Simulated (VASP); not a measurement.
# P (Pm-3m) in VASP: notebook, part 2 of 2

VASP 6.6.1. Earlier steps stand in the parts before.

### 4 Single point, LDA

This run uses another cell than the first one, of 12.92 Å³/atom.

Contents of INCAR:

```
SYSTEM = P
PREC     = Accurate       ! precision mode
ENCUT    = 500            ! plane-wave cutoff, eV
EDIFF    = 1E-6           ! SCF threshold, eV
ISMEAR   = 0              ! smearing method
SIGMA    = 0.1            ! smearing width, eV
LREAL    = .FALSE.        ! projectors in reciprocal space
LASPH    = .TRUE.         ! aspherical terms in the spheres
NELM     = 120            ! most SCF steps
ALGO     = Normal         ! electronic algorithm
ISIF     = 2              ! what is computed and relaxed
LWAVE    = .FALSE.        ! write WAVECAR
LCHARG   = .TRUE.         ! write CHGCAR
GGA      = CA             ! functional
LELF     = .TRUE.         ! ELF
LVHAR    = .TRUE.       
NBANDS   = 8              ! bands
GGA_COMPAT= .FALSE.
```

Contents of KPOINTS:

```
Automatic mesh
0
G
  18 18 18
  0 0 0
```

Contents of POSCAR:

```
P
1.0
    2.3467942932      0.0000000000      0.0000000000
    0.0000000000      2.3467942932      0.0000000000
    0.0000000000      0.0000000000      2.3467942932
P
1
Direct
    0.0000000000      0.0000000000      0.0000000000
```

The run is started by

```
> cat potpaw_LDA.64/P/POTCAR > POTCAR
> mpirun -np 1 vasp_std > vasp.out
```

Run time: 14 s. Hardware: 1 thread of Intel Xeon 8481C, shared host; peak memory 0.12 GiB.

Results (log left out):

```yaml
Free_energy: -6.0053 eV
Pressure: 12.3 GPa
Band_gap_on_the_k_mesh: zero (an odd number of electrons rules out a gap without spin polarisation)
```

Levels at points of the mesh, in eV from the Fermi level:
```csv
k point,band 1,band 2,band 3,band 4,band 5,band 6,band 7
"(0.00, 0.00, 0.00)",-17.64,5.72,5.72,5.72,6.76,6.76,15.64
"(0.50, 0.00, 0.00)",-12.67,-9.64,9.03,9.03,9.60,14.95,14.95
"(0.50, 0.50, 0.00)",-7.23,-5.76,-5.76,0.27,12.13,17.77,17.77
"(0.50, 0.50, 0.50)",-2.21,-2.21,-2.21,-0.15,4.36,4.36,4.36
```

Caveat: the cell stands under pressure; an odd number of electrons without spin polarisation forces a metal; a magnetic or distorted state may lie lower.

### 5 Relaxation of cell and atoms, LDA, target pressure 18.75 GPa, at which the enthalpy is minimised

This run uses another cell than the first one, of 12.92 Å³/atom.

Contents of INCAR:

```
SYSTEM = P
PREC = Accurate
ENCUT = 500
EDIFF = 1E-7
ISMEAR = 0
SIGMA = 0.1
LREAL = .False.
LASPH = .True.
NELM = 120
ALGO = Normal
ISIF = 3
LWAVE = .False.
LCHARG = .False.
IBRION = 2
NSW = 70
EDIFFG = -0.004
PSTRESS = 187.5
GGA_COMPAT = .False.
NELMIN = 4
```

Contents of KPOINTS:

```
regular mesh
0
Gamma
  18 18 18
  0 0 0
```

POSCAR is that of step 4.

Potentials or basis: VASP PAW LDA potentials, release 64 (P).

The run is started by

```
> cat potpaw_LDA.64/P/POTCAR > POTCAR
> mpirun -np 1 vasp_std > vasp.out
```

OUTCAR:

```text
SYSTEM = P
   PREC = Accurate
   ENCUT = 500
   EDIFF = 1E-7
   ISMEAR = 0
   LREAL = .False.
   LASPH = .True.
   NELM = 120
   ISIF = 3
   IBRION = 2
   NSW = 70
   EDIFFG = -0.004
   PSTRESS = 187.5
   NELMIN = 4

 ion  position               nearest neighbor table
   1  0.000  0.000  0.000-

  LATTYP: Found a simple cubic cell.
 ALAT       =     2.3467942932

  Lattice vectors:

 A1 = (   2.3467942932,   0.0000000000,   0.0000000000)
 A2 = (   0.0000000000,   2.3467942932,   0.0000000000)
 A3 = (   0.0000000000,   0.0000000000,   2.3467942932)

Analysis of symmetry for initial positions (statically):
=====================================================================
 Subroutine PRICEL returns:
 Original cell was already a primitive cell.

 Routine SETGRP: Setting up the symmetry group for a
 simple cubic supercell.

 Subroutine GETGRP returns: Found 48 space group operations
 (whereof 48 operations were pure point group operations)
 out of a pool of 48 trial point group operations.

The static configuration has the point symmetry O_h .

Analysis of symmetry for dynamics (positions and initial velocities):
=====================================================================
 Subroutine PRICEL returns:
 Original cell was already a primitive cell.

 Routine SETGRP: Setting up the symmetry group for a
 simple cubic supercell.

 Subroutine GETGRP returns: Found 48 space group operations
 (whereof 48 operations were pure point group operations)
 out of a pool of 48 trial point group operations.

The dynamic configuration has the point symmetry O_h .

 Subroutine INISYM returns: Found 48 space group operations
 (whereof 48 operations are pure point group operations),
 and found     1 'primitive' translations

----------------------------------------------------------------------------------------

                                     Primitive cell

  volume of cell :      12.9248

  direct lattice vectors                    reciprocal lattice vectors
     2.346794293  0.000000000  0.000000000     0.426113189  0.000000000  0.000000000
     0.000000000  2.346794293  0.000000000     0.000000000  0.426113189  0.000000000
     0.000000000  0.000000000  2.346794293     0.000000000  0.000000000  0.426113189

  length of vectors
     2.346794293  2.346794293  2.346794293     0.426113189  0.426113189  0.426113189

  position of ions in fractional coordinates (direct lattice)
     0.000000000  0.000000000  0.000000000

  ion indices of the primitive-cell ions
   primitive index   ion index
                 1           1

----------------------------------------------------------------------------------------

 KPOINTS: regular mesh

Automatic generation of k-mesh.
 Grid dimensions read from file:
 generate k-points for:   18   18   18

 Generating k-lattice:

  Cartesian coordinates                     Fractional coordinates (reciprocal lattice)
     0.023672955  0.000000000  0.000000000     0.055555556  0.000000000  0.000000000
     0.000000000  0.023672955  0.000000000     0.000000000  0.055555556  0.000000000
     0.000000000  0.000000000  0.023672955     0.000000000  0.000000000  0.055555556

  Length of vectors
     0.023672955  0.023672955  0.023672955

  Shift w.r.t. Gamma in fractional coordinates (k-lattice)
[... 36 lines left out ...]
   total plane-waves  NPLWV =   5832
   dimension x,y,z NGX =    18 NGY =   18 NGZ =   18
   dimension x,y,z NGXF=    36 NGYF=   36 NGZF=   36
   ions per type =               1
   NGX,Y,Z   is equivalent  to a cutoff of  12.75, 12.75, 12.75 a.u.
   NGXF,Y,Z  is equivalent  to a cutoff of  25.50, 25.50, 25.50 a.u.
 SYSTEM =  P
   PREC   = accura    normal or accurate (medium, high low for compatibility)
   ISTART =      0    job   : 0-new  1-cont  2-samecut
   ICHARG =      2    charge: 1-file 2-atom 10-const
   ISPIN  =      1    spin polarized calculation?
   LNONCOLLINEAR =      F non collinear calculations
   LSORBIT =      F    spin-orbit coupling
   LASPH  =      T    aspherical Exc in radial PAW
   ENCUT  =  500.0 eV  36.75 Ry    6.06 a.u.   4.28  4.28  4.28*2*pi/ulx,y,z
   NELM   =    120;   NELMIN=  4; NELMDL= -5     # of ELM steps
   EDIFF  = 0.1E-06   stopping-criterion for ELM
   LREAL  =      F    real-space projection
   EDIFFG = -.4E-02   stopping-criterion for IOM
   NSW    =     70    number of steps for IOM
   IBRION =      2    ionic relax: 0-MD 1-quasi-New 2-CG
   NFREE  =      1    steps in history (QN), initial steepest desc. (CG)
   ISIF   =      3    stress and relaxation
   ISYM   =      2    0-nonsym 1-usesym 2-fastsym
   POTIM  = 0.5000    time-step for ionic-motion
   TEBEG  =    0.0;   TEEND  =   0.0 temperature during run
   PSTRESS=  187.5 pullay stress
   NELECT =       5.0000    total number of electrons
   NUPDOWN=      -1.0000    fix difference up-down
   EMIN   =  10.00;   EMAX   =-10.00  energy-range for DOS
   EFERMI =   0.00;   METHOD = LEGACY
   ISMEAR =     0;   SIGMA  =   0.10  broadening in eV -4-tet -1-fermi 0-gaus
   EFERMI_NEDOS =   21; number of points for ismear=-14 and -15
   IALGO  =     38    algorithm
   IMIX   =      4    mixing-type and parameters
     AMIX     =   0.40;   BMIX     =  1.00
     AMIX_MAG =   1.60;   BMIX_MAG =  1.00
  volume/ion in A,a.u.               =      12.92        87.22
  Fermi-wavevector in a.u.,A,eV,Ry     =   1.192861  2.254180 19.359963  1.422917
  Thomas-Fermi vector in A             =   2.328889
   LORBIT       =      0    0 simple, 1 ext, 2 COOP (PROOUT), +10 PAW based schemes
   GGA     = CA    functional components
   LHFCALC =     F    Hartree Fock is set to
   AEXX    =    0.0000 exact exchange contribution
   IVDW    =     0    specifies the selected vdW correction
   LEPSILON=     F    determine dielectric tensor
   LRPA    =     F    only Hartree local field effects (RPA)
 conjugate gradient relaxation of ions
 non-spin polarized calculation
 Gauss-broadening in eV      SIGMA  =   0.10
  energy-cutoff  :      500.00
  volume of cell :       12.92
 maximum number of plane-waves:       344
 NGX is ok and might be reduce to    18

--------------------------------------- Ionic step        1  -------------------------------------------

 number of electron       5.0000002 magnetization

 Free energy of the ion-electron system (eV)
  ---------------------------------------------------
  ext. energy  EPLUGINS =         0.00000000
  ---------------------------------------------------
  free energy    TOTEN  =        -6.00534361 eV

  energy without entropy =       -6.00382442  energy(sigma->0) =       -6.00458401

------------------------ aborting loop because EDIFF is reached ----------------------------------------

  FORCE on cell =-STRESS in cart. coord.  units (eV):
  Direction    XX          YY          ZZ          XY          YZ          ZX
  --------------------------------------------------------------------------------------
  -------------------------------------------------------------------------------------
  Total        0.9876026      0.9876026      0.9876026     -0.0000000     -0.0000000      0.0000000
  in kB      122.4243261    122.4243261    122.4243261     -0.0000000     -0.0000000      0.0000000
  external PRESSURE =     -65.0756739 kB  Pullay stress =     187.5000000 kB
[... 61 lines left out ...]
--------------------------------------- Ionic step        3  -------------------------------------------

 number of electron       5.0000001 magnetization

 Free energy of the ion-electron system (eV)
  ---------------------------------------------------
  ext. energy  EPLUGINS =         0.00000000
  ---------------------------------------------------
  free energy    TOTEN  =        -5.96499616 eV

  energy without entropy =       -5.96349482  energy(sigma->0) =       -5.96424549

 E-fermi :  11.8196     XC(G=0): -12.0516

 val. band max:       11.8159614848   @ k =   0.4444   0.2778   0.1667
 cond. band min:      11.8554531011   @ k =   0.5000   0.5000   0.0000
 fundamental gap:      0.0394916163
 Fermi energy:        11.8196117873

 k-point     1 :       0.0000    0.0000    0.0000
  band No.  band energies     occupation
      1      -6.1932      2.00000
      2      17.7339      0.00000
      3      17.7339      0.00000
      4      17.7339      0.00000
      5      18.5229      0.00000
      6      18.5229      0.00000
[... 199 lines left out ...]
 k-point    24 :       0.3333    0.1111    0.0000
  band No.  band energies     occupation
      1      -3.0984      2.00000
      2       5.8094      2.00000
      3      16.0678      0.00000
      4      20.1101      0.00000
      5      23.0395      0.00000
      6      26.1254      0.00000

 [... further k-points ...]

------------------------ aborting loop because EDIFF is reached ----------------------------------------

  FORCE on cell =-STRESS in cart. coord.  units (eV):
  Direction    XX          YY          ZZ          XY          YZ          ZX
  --------------------------------------------------------------------------------------
  -------------------------------------------------------------------------------------
  Total        1.4601036      1.4601036      1.4601036      0.0000000      0.0000000     -0.0000000
  in kB      187.0766198    187.0766198    187.0766198      0.0000000      0.0000000     -0.0000000
  external PRESSURE =      -0.4233802 kB  Pullay stress =     187.5000000 kB
[... 20 lines left out ...]
  energy  without entropy=       -5.9634948159  energy(sigma->0) =       -5.96424549

  enthalpy is  TOTEN    =        -4.5015881272 eV   P V=        1.4634080349

 reached required accuracy - stopping structural energy minimisation
```

Run time: 34 s. Hardware: 1 thread of Intel Xeon (Emerald Rapids), shared host; peak memory 0.12 GiB.

What came out:

```
Free energy                                                : -5.9650 eV
Relaxed volume                                             : 12.50 Å³/atom
Relaxed cell                                               : a = 2.321 Å, b = 2.321 Å, c = 2.321 Å, α = 90.00°, β = 90.00°, γ = 90.00°
Space group after relaxing (to 0.1 Å)                      : Pm-3m (No. 221)
Energy change on relaxing (the run minimises the enthalpy) : +40.3 meV/atom
Ionic steps                                                : 3
Pressure after relaxing                                    : 18.7 GPa
Band gap on the k mesh                                     : zero (an odd number of electrons rules out a gap without spin polarisation)
```

The path:
| step | energy change (eV) | largest force (eV/Å) | pressure (GPa) | volume (Å³) |
| --- | --- | --- | --- | --- |
| 1 | 0.0000 | 0.0000 | 12.24 | 12.92 |
| 2 | 0.1189 | 0.0000 | 28.55 | 11.97 |
| 3 | 0.0403 | 0.0000 | 18.71 | 12.50 |

Final structure:
```
CELL_PARAMETERS angstrom
2.32109 0.00000 0.00000
0.00000 2.32109 0.00000
0.00000 0.00000 2.32109
ATOMIC_POSITIONS crystal
P 0.00000 0.00000 0.00000
```

Caveat: the cell is relaxed towards a set pressure, so the run minimises the enthalpy, not the energy; an odd number of electrons without spin polarisation forces a metal; a magnetic or distorted state may lie lower.

### 6 Summary

| task | cell | gap on the mesh (eV) | pressure (GPa) |
| --- | --- | --- | --- |
| relaxation of cell and atoms | relaxed to 25 GPa from a = 2.322 Å, 1 atom | none | 25.0 |
| single point | a = 2.300 Å, 1 atom | none | 24.7 |
| single point | a = 2.347 Å, 1 atom | none | 12.3 |
| relaxation of cell and atoms | relaxed to 18.75 GPa from a = 2.347 Å, 1 atom | none | 18.7 |

Alike in all rows: level LDA; potentials or basis VASP PAW LDA potentials, release 64 (P); no spin polarisation; k mesh 18 × 18 × 18; cutoff (eV) 500; smearing gaussian 0.1 eV.

Caveats: an odd number of electrons without spin polarisation forces a metal; a magnetic or distorted state may lie lower; the cell is relaxed towards a set pressure, so the run minimises the enthalpy, not the energy (at least some runs); the cell stands under pressure (at least some runs).

Absolute energies hang on the potentials; compare differences alone.

The gap in the log of VASP goes by the Fermi energy; the results here count the filled bands.